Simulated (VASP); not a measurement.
# BAs (F-43m) in VASP: settings compared

BAs is run at these levels: r2SCAN, HSE06; tasks: single point.

All numbers are computed with VASP 6.6.1; they aren't measurements. Logs are shortened: lines on timing, memory, paths and dates and some standing lists are left out, and cuts for length are marked.

**1. The cell of the first run**

It takes space group F-43m (No. 216, cubic). The conventional cell has a = 4.784 Å, b = 4.784 Å, c = 4.784 Å, α = 90.00°, β = 90.00°, γ = 90.00°. Within 2.7 Å of B (site symmetry -43m) lie 4 As at 2.07 Å. Within 2.7 Å of As (site symmetry -43m) lie 4 B at 2.07 Å.

**2. Single point, r2SCAN**

The input, POSCAR:

```
BAs
1.0
    0.0000000000      2.3918698977      2.3918698977
    2.3918698977      0.0000000000      2.3918698977
    2.3918698977      2.3918698977      0.0000000000
B As
1 1
Direct
    0.0000000000      0.0000000000      0.0000000000
    0.2500000000      0.2500000000      0.2500000000
```

The input, INCAR.step1:

```
  ALGO = Normal
  EDIFF = 1E-5
  ENCUT = 550
  GGA = PE
  GGA_COMPAT = F
  ISMEAR = 0
  LASPH = T
  LCHARG = F
  LREAL = F
  LWAVE = T
  NBANDS = 11
  NELM = 120
  PREC = Accurate
  SIGMA = 0.01
```

The input, INCAR.step2:

```
  ALGO = Normal
  EDIFF = 1E-6
  ENCUT = 550
  GGA_COMPAT = F
  ISIF = 2
  ISMEAR = 0
  ISTART = 1
  LASPH = T
  LCHARG = F
  LMIXTAU = T
  LREAL = F
  LWAVE = F
  METAGGA = R2SCAN
  NBANDS = 11
  NELM = 120
  PREC = Accurate
  SIGMA = 0.01
```

The input, KPOINTS:

```
k-points
0
Gamma
  8 8 8
```

Potentials or basis: VASP PAW PBE potentials, release 64 (B, As).

Command:

```bash
$ cat potpaw_PBE.64/B/POTCAR potpaw_PBE.64/As/POTCAR > POTCAR
$ cp INCAR.step1 INCAR
$ mpirun -np 1 vasp_std > vasp.out
$ cp INCAR.step2 INCAR
$ mpirun -np 1 vasp_std > vasp.out
```

OUTCAR:

```text
EDIFF = 1E-6
   ENCUT = 550
   ISIF = 2
   ISMEAR = 0
   ISTART = 1
   LASPH = T
   LREAL = F
   METAGGA = R2SCAN
   NELM = 120
   PREC = Accurate

 ion  position               nearest neighbor table
   1  0.000  0.000  0.000-   2 2.07   2 2.07   2 2.07   2 2.07
   2  0.250  0.250  0.250-   1 2.07   1 2.07   1 2.07   1 2.07

  LATTYP: Found a face centered cubic cell.
 ALAT       =     4.7837397954

  Lattice vectors:

 A1 = (   0.0000000000,   2.3918698977,   2.3918698977)
 A2 = (   2.3918698977,   0.0000000000,   2.3918698977)
 A3 = (   2.3918698977,   2.3918698977,   0.0000000000)

Analysis of symmetry for initial positions (statically):
=====================================================================
 Subroutine PRICEL returns:
 Original cell was already a primitive cell.

 Routine SETGRP: Setting up the symmetry group for a
 face centered cubic supercell.

 Subroutine GETGRP returns: Found 24 space group operations
 (whereof 24 operations were pure point group operations)
 out of a pool of 48 trial point group operations.

The static configuration has the point symmetry T_d .

Analysis of symmetry for dynamics (positions and initial velocities):
=====================================================================
 Subroutine PRICEL returns:
 Original cell was already a primitive cell.

 Routine SETGRP: Setting up the symmetry group for a
 face centered cubic supercell.

 Subroutine GETGRP returns: Found 24 space group operations
 (whereof 24 operations were pure point group operations)
 out of a pool of 48 trial point group operations.

The dynamic configuration has the point symmetry T_d .

 Subroutine INISYM returns: Found 24 space group operations
 (whereof 24 operations are pure point group operations),
 and found     1 'primitive' translations

----------------------------------------------------------------------------------------

                                     Primitive cell

  volume of cell :      27.3680

  direct lattice vectors                    reciprocal lattice vectors
     0.000000000  2.391869898  2.391869898    -0.209041470  0.209041470  0.209041470
     2.391869898  0.000000000  2.391869898     0.209041470 -0.209041470  0.209041470
     2.391869898  2.391869898  0.000000000     0.209041470  0.209041470 -0.209041470

  length of vectors
     3.382614849  3.382614849  3.382614849     0.362070447  0.362070447  0.362070447

  position of ions in fractional coordinates (direct lattice)
     0.000000000  0.000000000  0.000000000
     0.250000000  0.250000000  0.250000000

  ion indices of the primitive-cell ions
   primitive index   ion index
                 1           1
                 2           2

----------------------------------------------------------------------------------------

 KPOINTS: k-points

Automatic generation of k-mesh.
 Grid dimensions read from file:
 generate k-points for:    8    8    8

 Generating k-lattice:

  Cartesian coordinates                     Fractional coordinates (reciprocal lattice)
    -0.026130184  0.026130184  0.026130184     0.125000000  0.000000000  0.000000000
     0.026130184 -0.026130184  0.026130184     0.000000000  0.125000000  0.000000000
     0.026130184  0.026130184 -0.026130184     0.000000000  0.000000000  0.125000000

  Length of vectors
     0.045258806  0.045258806  0.045258806

  Shift w.r.t. Gamma in fractional coordinates (k-lattice)
     0.000000000  0.000000000  0.000000000

 Subroutine IBZKPT returns following result:
 ===========================================

 Found     29 irreducible k-points:

 Following reciprocal coordinates:
            Coordinates               Weight
  0.000000  0.000000  0.000000      1.000000
  0.125000  0.000000  0.000000      8.000000
  0.250000  0.000000  0.000000      8.000000
  0.375000  0.000000  0.000000      8.000000
  0.500000  0.000000  0.000000      4.000000
  0.125000  0.125000  0.000000      6.000000
[... 16 lines left out ...]
  0.500000  0.250000  0.125000     48.000000
 -0.375000  0.250000  0.125000     24.000000
 [... further k-points ...]
   k-points           NKPTS =     29   k-points in BZ     NKDIM =     29   number of bands    NBANDS=     11
   number of dos      NEDOS =    301   number of ions     NIONS =      2
   total plane-waves  NPLWV =  21952
   dimension x,y,z NGX =    28 NGY =   28 NGZ =   28
   dimension x,y,z NGXF=    56 NGYF=   56 NGZF=   56
   ions per type =               1   1
   NGX,Y,Z   is equivalent  to a cutoff of  13.76, 13.76, 13.76 a.u.
   NGXF,Y,Z  is equivalent  to a cutoff of  27.52, 27.52, 27.52 a.u.
 SYSTEM =  unknown system
   PREC   = accura    normal or accurate (medium, high low for compatibility)
   ISTART =      1    job   : 0-new  1-cont  2-samecut
   ICHARG =      0    charge: 1-file 2-atom 10-const
   ISPIN  =      1    spin polarized calculation?
   LNONCOLLINEAR =      F non collinear calculations
   LSORBIT =      F    spin-orbit coupling
   LASPH  =      T    aspherical Exc in radial PAW
   ENCUT  =  550.0 eV  40.42 Ry    6.36 a.u.   6.47  6.47  6.47*2*pi/ulx,y,z
   NELM   =    120;   NELMIN=  2; NELMDL=  0     # of ELM steps
   EDIFF  = 0.1E-05   stopping-criterion for ELM
   LREAL  =      F    real-space projection
   EDIFFG = 0.1E-04   stopping-criterion for IOM
   NSW    =      0    number of steps for IOM
   IBRION =     -1    ionic relax: 0-MD 1-quasi-New 2-CG
   NFREE  =      0    steps in history (QN), initial steepest desc. (CG)
   ISIF   =      2    stress and relaxation
   ISYM   =      2    0-nonsym 1-usesym 2-fastsym
   POTIM  = 0.5000    time-step for ionic-motion
   TEBEG  =    0.0;   TEEND  =   0.0 temperature during run
   PSTRESS=    0.0 pullay stress
   NELECT =       8.0000    total number of electrons
   NUPDOWN=      -1.0000    fix difference up-down
   EMIN   =  10.00;   EMAX   =-10.00  energy-range for DOS
   EFERMI =   0.00;   METHOD = LEGACY
   ISMEAR =     0;   SIGMA  =   0.01  broadening in eV -4-tet -1-fermi 0-gaus
   EFERMI_NEDOS =   21; number of points for ismear=-14 and -15
   IALGO  =     38    algorithm
   IMIX   =      4    mixing-type and parameters
     AMIX     =   0.40;   BMIX     =  1.00
     AMIX_MAG =   1.60;   BMIX_MAG =  1.00
  volume/ion in A,a.u.               =      13.68        92.34
  Fermi-wavevector in a.u.,A,eV,Ry     =   1.086486  2.053160 16.061008  1.180451
  Thomas-Fermi vector in A             =   2.222623
   LORBIT       =      0    0 simple, 1 ext, 2 COOP (PROOUT), +10 PAW based schemes
   METAGGA = R2SCAN    functional components
   LHFCALC =     F    Hartree Fock is set to
   AEXX    =    0.0000 exact exchange contribution
   IVDW    =     0    specifies the selected vdW correction
   LEPSILON=     F    determine dielectric tensor
   LRPA    =     F    only Hartree local field effects (RPA)
 non-spin polarized calculation
 Gauss-broadening in eV      SIGMA  =   0.01
  energy-cutoff  :      550.00
  volume of cell :       27.37
 maximum number of plane-waves:       821
 NGX is ok and might be reduce to    28

 number of electron       8.0000000 magnetization

 Free energy of the ion-electron system (eV)
  ---------------------------------------------------
  ext. energy  EPLUGINS =         0.00000000
  ---------------------------------------------------
  free energy    TOTEN  =       -22.25459147 eV

  energy without entropy =      -22.25459147  energy(sigma->0) =      -22.25459147

 E-fermi :   6.0187     XC(G=0): -11.1137

 val. band max:        5.9770203784   @ k =   0.0000   0.0000   0.0000
 cond. band min:       7.3626625226   @ k =   0.3750   0.3750   0.0000
 fundamental gap:      1.3856421442
 Fermi energy:         6.0187417772

 k-point     1 :       0.0000    0.0000    0.0000
  band No.  band energies     occupation
      1     -10.1410      2.00000
      2       5.9770      2.00000
      3       5.9770      2.00000
      4       5.9770      2.00000
      5       9.4174      0.00000
      6       9.4174      0.00000
      7       9.4174      0.00000
      8      11.0731      0.00000
      9      16.3322      0.00000
     10      19.4006      0.00000
     11      19.4006      0.00000

 k-point     2 :       0.1250    0.0000    0.0000
  band No.  band energies     occupation
      1      -9.8731      2.00000
      2       3.9127      2.00000
      3       5.5118      2.00000
      4       5.5118      2.00000
      5       9.6277      0.00000
      6      10.0307      0.00000
      7      10.0307      0.00000
      8      12.3821      0.00000
      9      17.2914      0.00000
     10      18.1180      0.00000
     11      18.1180      0.00000

 k-point     3 :       0.2500    0.0000    0.0000
  band No.  band energies     occupation
      1      -9.0928      2.00000
      2       0.7980      2.00000
      3       4.7588      2.00000
      4       4.7588      2.00000
      5       9.3137      0.00000
      6      10.8823      0.00000
      7      10.8823      0.00000
      8      14.4863      0.00000
      9      17.7411      0.00000
     10      17.7411      0.00000
     11      18.0283      0.00000

 k-point     4 :       0.3750    0.0000    0.0000
  band No.  band energies     occupation
      1      -7.9335      2.00000
      2      -1.9034      2.00000
      3       4.2296      2.00000
      4       4.2296      2.00000
      5       9.0278      0.00000
      6      11.0781      0.00000
      7      11.0781      0.00000
      8      15.5075      0.00000
      9      18.5853      0.00000
     10      19.2946      0.00000
     11      19.2946      0.00000
[... 239 lines left out ...]
 k-point    22 :       0.3750    0.2500    0.1250
  band No.  band energies     occupation
      1      -8.4087      2.00000
      2       0.5027      2.00000
      3       2.0890      2.00000
      4       3.8454      2.00000
      5       9.4699      0.00000
      6      11.5476      0.00000
      7      12.3241      0.00000
      8      13.5858      0.00000
      9      17.3645      0.00000
     10      20.0356      0.00000
     11      21.0327      0.00000

 k-point    23 :       0.5000    0.2500    0.1250
  band No.  band energies     occupation
      1      -7.2861      2.00000
      2      -1.5582      2.00000
      3       1.3314      2.00000
      4       3.1007      2.00000
      5      10.1521      0.00000
      6      11.3567      0.00000
      7      12.9635      0.00000
      8      14.5163      0.00000
      9      18.1279      0.00000
     10      19.9922      0.00000
     11      22.3952      0.00000

 k-point    24 :      -0.3750    0.2500    0.1250
  band No.  band energies     occupation
      1      -6.5219      2.00000
      2      -2.7424      2.00000
      3       1.2004      2.00000
      4       2.7509      2.00000
      5      10.2948      0.00000
      6      11.0305      0.00000
      7      13.9403      0.00000
      8      15.5820      0.00000
      9      16.8977      0.00000
     10      20.9473      0.00000
     11      22.0932      0.00000

 [... further k-points ...]

------------------------ aborting loop because EDIFF is reached ----------------------------------------

  FORCE on cell =-STRESS in cart. coord.  units (eV):
  Direction    XX          YY          ZZ          XY          YZ          ZX
  --------------------------------------------------------------------------------------
  -------------------------------------------------------------------------------------
  Total        0.0428765      0.0428765      0.0428765     -0.0000000      0.0000000     -0.0000000
  in kB        2.5100801      2.5100801      2.5100801     -0.0000000      0.0000000     -0.0000000
  external PRESSURE =       2.5100801 kB  Pullay stress =       0.0000000 kB

 VOLUME and BASIS-vectors are now :
 -----------------------------------------------------------------------------
  energy-cutoff  :      550.00
  volume of cell :       27.37
      direct lattice vectors                 reciprocal lattice vectors
     0.000000000  2.391869898  2.391869898    -0.209041470  0.209041470  0.209041470
     2.391869898  0.000000000  2.391869898     0.209041470 -0.209041470  0.209041470
     2.391869898  2.391869898  0.000000000     0.209041470  0.209041470 -0.209041470

 POSITION                                       TOTAL-FORCE (eV/Angst)
 -----------------------------------------------------------------------------------
      0.00000      0.00000      0.00000         0.000000      0.000000      0.000000
      1.19593      1.19593      1.19593        -0.000000     -0.000000     -0.000000
 -----------------------------------------------------------------------------------
    total drift:                               -0.000000     -0.000000     -0.000000

  FREE ENERGIE OF THE ION-ELECTRON SYSTEM (eV)
  ---------------------------------------------------
  free  energy   TOTEN  =       -22.2545914654 eV

  energy  without entropy=      -22.2545914653  energy(sigma->0) =      -22.25459147
```

Wall time 62 s (1 thread of Intel Xeon (Emerald Rapids), shared host); peak memory 0.17 GiB.

Results:

- Free energy: -22.2546 eV
- Pressure: 0.3 GPa
- Band gap on the k mesh: 1.39 eV (least direct gap 3.44 eV)

Levels at points of the mesh, in eV from the valence-band top:
```
           k point  band 1  band 2  band 3  band 4  band 5  band 6  band 7  band 8
(0.00, 0.00, 0.00)  -16.12    0.00    0.00    0.00    3.44    3.44    3.44    5.10
(0.50, 0.00, 0.00)  -13.11   -9.21   -1.93   -1.93    2.95    5.05    5.05    9.57
(0.50, 0.50, 0.00)  -11.68   -9.04   -4.29   -4.29    1.62    1.70   12.12   12.12
```

Caveat: the PAW data sets were made with another functional, which shifts forces and pressure a little. A k mesh can miss the band edges.

**3. Single point, HSE06**

POSCAR is that of step 2.

The input, INCAR.step1:

```
  ALGO = Normal
  EDIFF = 1E-5
  ENCUT = 420
  GGA = PE
  GGA_COMPAT = False
  ISIF = 2
  ISMEAR = 0
  LASPH = True
  LCHARG = False
  LREAL = False
  LWAVE = True
  NBANDS = 11
  NELM = 120
  PREC = Accurate
  SIGMA = 0.01
```

The input, INCAR.step2:

```
  ALGO = Normal
  EDIFF = 1E-6
  ENCUT = 420
  GGA = PE
  GGA_COMPAT = False
  HFSCREEN = 0.2079
  ISIF = 2
  ISMEAR = 0
  ISTART = 1
  LASPH = True
  LCHARG = False
  LHFCALC = True
  LREAL = False
  LWAVE = False
  NBANDS = 11
  NELM = 120
  PREC = Accurate
  PRECFOCK = Normal
  SIGMA = 0.01
```

The input, KPOINTS:

```
k-points
0
Gamma
  6 6 6
```

Potentials or basis: VASP PAW PBE potentials, release 64 (B, As).

Command:

```bash
$ cat potpaw_PBE.64/B/POTCAR potpaw_PBE.64/As/POTCAR > POTCAR
$ cp INCAR.step1 INCAR
$ mpirun -np 1 vasp_std > vasp.out
$ cp INCAR.step2 INCAR
$ mpirun -np 1 vasp_std > vasp.out
```

It took 12 min on 1 thread of Intel Xeon (Emerald Rapids), shared host; peak memory 0.24 GiB.

The run converged. Its results:

- Free energy: -13.2414 eV
- Pressure: -1.2 GPa
- Band gap on the k mesh: 1.95 eV (least direct gap 4.11 eV)

Levels at points of the mesh, in eV from the valence-band top:
```csv
k point,band 1,band 2,band 3,band 4,band 5,band 6,band 7,band 8,band 9
"(0.00, 0.00, 0.00)",-16.91,0.00,0.00,0.00,4.11,4.11,4.11,5.82,10.60
"(0.50, 0.00, 0.00)",-13.74,-9.66,-1.98,-1.98,3.54,5.69,5.69,10.01,14.05
"(0.50, 0.50, 0.00)",-12.24,-9.46,-4.44,-4.44,2.08,2.15,12.90,12.90,14.40
```

Caveat: the PAW data sets were made with another functional, which shifts forces and pressure a little. A k mesh can miss the band edges.

**4. Single point, r2SCAN**

POSCAR is that of step 3.

The input, INCAR.step1:

```
SYSTEM = BAs
PREC = Accurate
ENCUT = 550
ISMEAR = 0
SIGMA = 0.01
LREAL = .False.
LASPH = .True.
NELM = 120
NBANDS = 11
GGA = PE
ALGO = Normal
EDIFF = 1E-5
LWAVE = .True.
LCHARG = .False.
GGA_COMPAT = .False.
```

The input, INCAR.step2:

```
SYSTEM = BAs
PREC = Accurate
ENCUT = 550
EDIFF = 1E-6
ISMEAR = 0
SIGMA = 0.01
LREAL = .False.
LASPH = .True.
NELM = 120
ALGO = Normal
ISIF = 2
LWAVE = .False.
LCHARG = .False.
METAGGA = R2SCAN
LMIXTAU = .True.
NBANDS = 11
ISTART = 1
GGA_COMPAT = .False.
```

The input, KPOINTS:

```
Automatic mesh
0
Gamma
  8 8 8
  0 0 0
```

Command:

```bash
$ cat potpaw_PBE.64/B/POTCAR potpaw_PBE.64/As/POTCAR > POTCAR
$ cp INCAR.step1 INCAR
$ mpirun -np 1 vasp_std > vasp.out
$ cp INCAR.step2 INCAR
$ mpirun -np 1 vasp_std > vasp.out
```

It took 62 s on 1 thread of Intel Xeon 8481C, shared host; peak memory 0.17 GiB.

The run converged. Its results:

* Free energy: -22.2546 eV
* Pressure: 0.3 GPa
* Band gap on the k mesh: 1.39 eV (least direct gap 3.44 eV)

Levels at points of the mesh, in eV from the valence-band top:
```csv
k point,band 2,band 3,band 4,band 5,band 6,band 7
"(0.00, 0.00, 0.00)",0.00,0.00,0.00,3.44,3.44,3.44
"(0.50, 0.00, 0.00)",-9.21,-1.93,-1.93,2.95,5.05,5.05
"(0.50, 0.50, 0.00)",-9.04,-4.29,-4.29,1.62,1.70,12.12
```

Caveat: the PAW data sets were made with another functional, which shifts forces and pressure a little. r2SCAN opens gaps a little over a GGA but as a rule still falls short of measured ones.
